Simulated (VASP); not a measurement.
A run of VASP 6.6.1:

The input INCAR:

```
SYSTEM = Zn2Sn5N
PREC = Accurate ; ENCUT = 520
EDIFF = 1E-6 ; ISMEAR = 0
SIGMA = 0.2 ; LREAL = .FALSE.
LASPH = .TRUE. ; NELM = 60
ALGO = Normal ; ISIF = 2
LWAVE = .FALSE. ; LCHARG = .FALSE.
GGA = PE ; NBANDS = 60
```

Contents of KPOINTS:

```
regular mesh
0
G
  6 6 2
  0 0 0
```

POSCAR

```
Zn2Sn5N
1.0
    3.5596670647      0.0006248867      0.0005048969
    0.0006504803      3.5589594423     -0.0031211273
   -0.0112801110      0.0095923955     14.5899393645
Zn Sn N
2 5 1
Direct
    0.0003106704      0.4998144095     -0.0580029164
    0.5005929856     -0.0002954685      0.0579544957
   -0.0004948586     -0.0002087147      0.3534053362
   -0.0001611156      0.0002260592      0.6466074592
    0.5000033152      0.5004591545      0.7835427458
    0.4994440869      0.4997859242      0.2164611778
    0.4999384488      0.5003850607      0.5000589383
    0.0003664674     -0.0001664249     -0.0000272368
```

Potentials or basis: VASP PAW PBE potentials, release 64 (Zn, Sn_d, N).

The run is started by

```bash
$ cat potpaw_PBE.64/Zn/POTCAR potpaw_PBE.64/Sn_d/POTCAR potpaw_PBE.64/N/POTCAR > POTCAR
$ mpirun -np 1 vasp_std > vasp.out
```

Hardware: 1 thread of Intel(R) Xeon(R) Processor (Emerald Rapids) (shared host).

**Question.** Estimate the wall time of this run.

**Answer.** Run time: 16 min on 1 thread of Intel(R) Xeon(R) Processor (Emerald Rapids) (shared host), peak memory 0.52 GiB. Counts: scf iterations 17, k points 40.
